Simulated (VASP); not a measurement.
# Co (Fm-3m) in VASP: further runs

Runs on Co. Level: revPBE. Tasks: single point.

All numbers are computed with VASP 6.6.1; they aren't measurements. Logs are shortened: lines on timing, memory, paths and dates and some standing lists are left out, and cuts for length are marked.

## (1) The cell of the first run

The structure is cubic, space group Fm-3m (No. 225). Conventional cell: a = 3.545 Å, b = 3.545 Å, c = 3.545 Å, α = 90.00°, β = 90.00°, γ = 90.00°. Co (site symmetry m-3m) has 12 Co at 2.51 Å within 3.3 Å.

## (2) Single point, revPBE, collinear spin, ferromagnetic start

INCAR reads:

```
PREC = Accurate
ENCUT = 520
EDIFF = 1E-7
ISMEAR = -1
SIGMA = 0.05
LREAL = False
LASPH = True
NELM = 150
ALGO = Normal
ISIF = 2
LWAVE = False
LCHARG = True
ISPIN = 2
MAGMOM = 1.751
LORBIT = 11
LMAXMIX = 4
GGA = RE
LELF = True
LVHAR = True
NBANDS = 14
```

KPOINTS reads:

```
Automatic mesh
0
Gamma
  25 25 25
```

POSCAR reads:

```
Co
1.0
    0.0000000000      1.7724614484      1.7724614484
    1.7724614484      0.0000000000      1.7724614484
    1.7724614484      1.7724614484      0.0000000000
Co
1
Direct
    0.0000000000      0.0000000000      0.0000000000
```

Potentials or basis: VASP PAW PBE potentials, release 64 (Co).

The run is started by

```sh
$ cat potpaw_PBE.64/Co/POTCAR > POTCAR
$ mpirun -np 1 vasp_std > vasp.out
```

OUTCAR:

```text
PREC = Accurate
   ENCUT = 520
   EDIFF = 1E-7
   ISMEAR = -1
   LREAL = False
   LASPH = True
   NELM = 150
   ISIF = 2
   ISPIN = 2
   LORBIT = 11
   GGA = RE

 ion  position               nearest neighbor table
   1  0.000  0.000  0.000-

  LATTYP: Found a face centered cubic cell.
 ALAT       =     3.5449228968

  Lattice vectors:

 A1 = (   0.0000000000,   1.7724614484,   1.7724614484)
 A2 = (   1.7724614484,   0.0000000000,   1.7724614484)
 A3 = (   1.7724614484,   1.7724614484,   0.0000000000)

Analysis of symmetry for initial positions (statically):
=====================================================================
 Subroutine PRICEL returns:
 Original cell was already a primitive cell.

 Routine SETGRP: Setting up the symmetry group for a
 face centered cubic supercell.

 Subroutine GETGRP returns: Found 48 space group operations
 (whereof 48 operations were pure point group operations)
 out of a pool of 48 trial point group operations.

The static configuration has the point symmetry O_h .

Analysis of symmetry for dynamics (positions and initial velocities):
=====================================================================
 Subroutine PRICEL returns:
 Original cell was already a primitive cell.

 Routine SETGRP: Setting up the symmetry group for a
 face centered cubic supercell.

 Subroutine GETGRP returns: Found 48 space group operations
 (whereof 48 operations were pure point group operations)
 out of a pool of 48 trial point group operations.

The dynamic configuration has the point symmetry O_h .

Analysis of structural, dynamic, and magnetic symmetry:
=====================================================================
 Subroutine PRICEL returns:
 Original cell was already a primitive cell.

 Routine SETGRP: Setting up the symmetry group for a
 face centered cubic supercell.

 Subroutine GETGRP returns: Found 48 space group operations
 (whereof 48 operations were pure point group operations)
 out of a pool of 48 trial point group operations.

The overall configuration has the point symmetry O_h .

 Subroutine INISYM returns: Found 48 space group operations
 (whereof 48 operations are pure point group operations),
 and found     1 'primitive' translations

----------------------------------------------------------------------------------------

                                     Primitive cell

  volume of cell :      11.1368

  direct lattice vectors                    reciprocal lattice vectors
     0.000000000  1.772461448  1.772461448    -0.282093583  0.282093583  0.282093583
     1.772461448  0.000000000  1.772461448     0.282093583 -0.282093583  0.282093583
     1.772461448  1.772461448  0.000000000     0.282093583  0.282093583 -0.282093583

  length of vectors
[... 122 lines left out ...]
  ---------------------------------------------------
  free energy    TOTEN  =        -6.61467756 eV

  energy without entropy =       -6.60438601  energy(sigma->0) =       -6.60953179

 E-fermi :  10.1139     XC(G=0): -13.1707

 val. band max:       10.1115923579   @ k =  -0.2400   0.2000   0.0000
 cond. band min:      10.1162189149   @ k =  -0.4000   0.3200   0.1600
 fundamental gap:      0.0046265570
 Fermi energy:        10.1139400859

 spin component 1

 k-point     1 :       0.0000    0.0000    0.0000
  band No.  band energies     occupation
      1       1.2453      1.00000
      2       7.3841      1.00000
      3       7.3841      1.00000
      4       7.3841      1.00000
      5       8.3553      1.00000
      6       8.3553      1.00000
      7      32.9090      0.00000
      8      37.0841      0.00000
      9      37.0841      0.00000
     10      37.0841      0.00000
     11      40.1519      0.00000
     12      40.1519      0.00000
     13      40.1519      0.00000
     14      42.7656      0.00000
[... 379 lines left out ...]
      3       7.3118      1.00000
      4       8.5893      1.00000
      5       9.1816      1.00000
      6       9.5946      0.99997
      7      17.2247      0.00000
      8      31.4190      0.00000
      9      33.6178      0.00000
     10      34.6173      0.00000
     11      37.6455      0.00000
     12      38.4230      0.00000
     13      43.4526      0.00000
     14      47.0466      0.00000

 [... further k-points ...]

 spin component 2

 k-point     1 :       0.0000    0.0000    0.0000
  band No.  band energies     occupation
      1       1.2238      1.00000
      2       9.0016      1.00000
      3       9.0016      1.00000
      4       9.0016      1.00000
      5      10.4309      0.00176
      6      10.4309      0.00176
      7      32.5190      0.00000
      8      37.2085      0.00000
      9      37.2085      0.00000
     10      37.2085      0.00000
     11      40.4091      0.00000
     12      40.4091      0.00000
     13      40.4091      0.00000
     14      42.3404      0.00000
[... 379 lines left out ...]
      3       9.0770      1.00000
      4       9.1844      1.00000
      5      11.1595      0.00000
      6      11.2000      0.00000
      7      18.0506      0.00000
      8      31.1079      0.00000
      9      33.9215      0.00000
     10      34.9197      0.00000
     11      37.8634      0.00000
     12      38.6558      0.00000
     13      43.9397      0.00000
     14      50.4798      0.00000

 [... further k-points ...]

------------------------ aborting loop because EDIFF is reached ----------------------------------------

  FORCE on cell =-STRESS in cart. coord.  units (eV):
  Direction    XX          YY          ZZ          XY          YZ          ZX
  --------------------------------------------------------------------------------------
  -------------------------------------------------------------------------------------
  Total       -0.0340279     -0.0340279     -0.0340279      0.0000000      0.0000000      0.0000000
  in kB       -4.8953625     -4.8953625     -4.8953625      0.0000000      0.0000000      0.0000000
  external PRESSURE =      -4.8953625 kB  Pullay stress =       0.0000000 kB

 VOLUME and BASIS-vectors are now :
 -----------------------------------------------------------------------------
  energy-cutoff  :      520.00
  volume of cell :       11.14
      direct lattice vectors                 reciprocal lattice vectors
     0.000000000  1.772461448  1.772461448    -0.282093583  0.282093583  0.282093583
     1.772461448  0.000000000  1.772461448     0.282093583 -0.282093583  0.282093583
     1.772461448  1.772461448  0.000000000     0.282093583  0.282093583 -0.282093583

 POSITION                                       TOTAL-FORCE (eV/Angst)
 -----------------------------------------------------------------------------------
      0.00000      0.00000      0.00000        -0.000000     -0.000000     -0.000000
 -----------------------------------------------------------------------------------
    total drift:                                0.000000      0.000000      0.000000

  FREE ENERGIE OF THE ION-ELECTRON SYSTEM (eV)
  ---------------------------------------------------
  free  energy   TOTEN  =        -6.6146775645 eV

  energy  without entropy=       -6.6043860085  energy(sigma->0) =       -6.60953179

 total charge

# of ion       s       p       d       tot
------------------------------------------
    1        0.481   0.503   7.238   8.222

 magnetization (x)

# of ion       s       p       d       tot
------------------------------------------
    1       -0.013  -0.050   1.754   1.691
```

OSZICAR:

```text
N       E                     dE             d eps       ncg     rms          rms(c)
DAV:   1     0.281599293392E+02    0.28160E+02   -0.37821E+03 26474   0.758E+02
DAV:   2    -0.636048611626E+01   -0.34520E+02   -0.32085E+02 27970   0.146E+02
DAV:   3    -0.758455033855E+01   -0.12241E+01   -0.12141E+01 31794   0.289E+01
DAV:   4    -0.759333276218E+01   -0.87824E-02   -0.87799E-02 31508   0.228E+00
DAV:   5    -0.759346971361E+01   -0.13695E-03   -0.13695E-03 33646   0.264E-01    0.100E+01
DAV:   6    -0.682175999462E+01    0.77171E+00   -0.12714E+01 35324   0.392E+01    0.494E+00
DAV:   7    -0.662976944545E+01    0.19199E+00   -0.15528E+00 31554   0.125E+01    0.257E+00
DAV:   8    -0.662129971001E+01    0.84697E-02   -0.17038E-02 33712   0.850E-01    0.135E+00
DAV:   9    -0.661447002477E+01    0.68297E-02   -0.89030E-03 37544   0.672E-01    0.364E-01
DAV:  10    -0.661465095415E+01   -0.18093E-03   -0.25020E-03 34192   0.341E-01    0.132E-01
DAV:  11    -0.661467286846E+01   -0.21914E-04   -0.76811E-05 32022   0.825E-02    0.608E-02
DAV:  12    -0.661467590653E+01   -0.30381E-05   -0.46020E-06 35050   0.213E-02    0.329E-02
DAV:  13    -0.661467712042E+01   -0.12139E-05   -0.61418E-06 33612   0.160E-02    0.440E-03
DAV:  14    -0.661467757916E+01   -0.45874E-06   -0.23639E-07 26484   0.466E-03    0.489E-04
DAV:  15    -0.661467756448E+01    0.14681E-07   -0.10862E-08 17222   0.105E-03
   1 F= -.66146776E+01 E0= -.66095318E+01  d E =-.102916E-01  mag=     1.6671
```

stdout:

```text
POSCAR found type information on POSCAR Co
 POSCAR found :  1 types and       1 ions
 scaLAPACK will be used
 -----------------------------------------------------------------------------
|                                                                             |
|                                                                             |
|     You enforced a specific xc type in the INCAR file but a different       |
|     I HOPE YOU KNOW WHAT YOU ARE DOING!                                     |
|                                                                             |
 -----------------------------------------------------------------------------

 LDA part: xc-table for (Slater+PW92), standard interpolation
 POSCAR, INCAR and KPOINTS ok, starting setup
 FFT: planning ... GRIDC
 FFT: planning ... GRID_SOFT
 FFT: planning ... GRID
 WAVECAR not read
 entering main loop
```

Wall time 2.3 min (1 thread of Intel Xeon Platinum 8259CL at 2.50GHz (Skylake/Cascade Lake), shared host); peak memory 0.22 GiB.

What came out:

```
Free energy                                           : -6.6147 eV
Pressure                                              : -0.5 GPa
Net moment                                            : 1.67 μB per cell
Site moments                                          : Co +1.69 μB
Valence electrons inside the program's atomic spheres : Co 8.22
```

Caveat: the PAW data sets were made with another functional, which shifts forces and pressure a little.

## (3) Single point, revPBE

This run uses another cell than the first one, of 10.51 Å³/atom, 0.944 times its volume.

INCAR reads:

```
  PREC = Accurate
  ENCUT = 520
  EDIFF = 1E-6
  ISMEAR = -1
  SIGMA = 0.1
  LREAL = F
  LASPH = T
  NELM = 80
  ALGO = Normal
  ISIF = 2
  LWAVE = F
  LCHARG = T
  GGA = RE
  LELF = T
  LVHAR = T
  NBANDS = 10
```

KPOINTS reads:

```
Automatic mesh
0
Gamma
  15 15 15
```

POSCAR reads:

```
Co
1.0
    0.0000000000      1.7388167297      1.7388167297
    1.7388167297      0.0000000000      1.7388167297
    1.7388167297      1.7388167297      0.0000000000
Co
1
Direct
    0.0000000000      0.0000000000      0.0000000000
```

Potentials or basis: VASP PAW PBE potentials, release 64 (Co).

The run is started by

```sh
$ cat potpaw_PBE.64/Co/POTCAR > POTCAR
$ mpirun -np 1 vasp_std > vasp.out
```

It took 22 s on 1 thread of Intel Xeon 8259CL, shared host; peak memory 0.1 GiB.

It converged, with:

```yaml
Free_energy: -6.4385 eV
Pressure: -0.6 GPa
```

Levels at points of the mesh, in eV from the Fermi level:
| k point | band 2 | band 3 | band 4 | band 5 | band 6 | band 7 |
| --- | --- | --- | --- | --- | --- | --- |
| (0.00, 0.00, 0.00) | -1.85 | -1.85 | -1.85 | -0.54 | -0.54 | 23.35 |

Caveat: the PAW data sets were made with another functional, which shifts forces and pressure a little; the run has no spin polarisation.
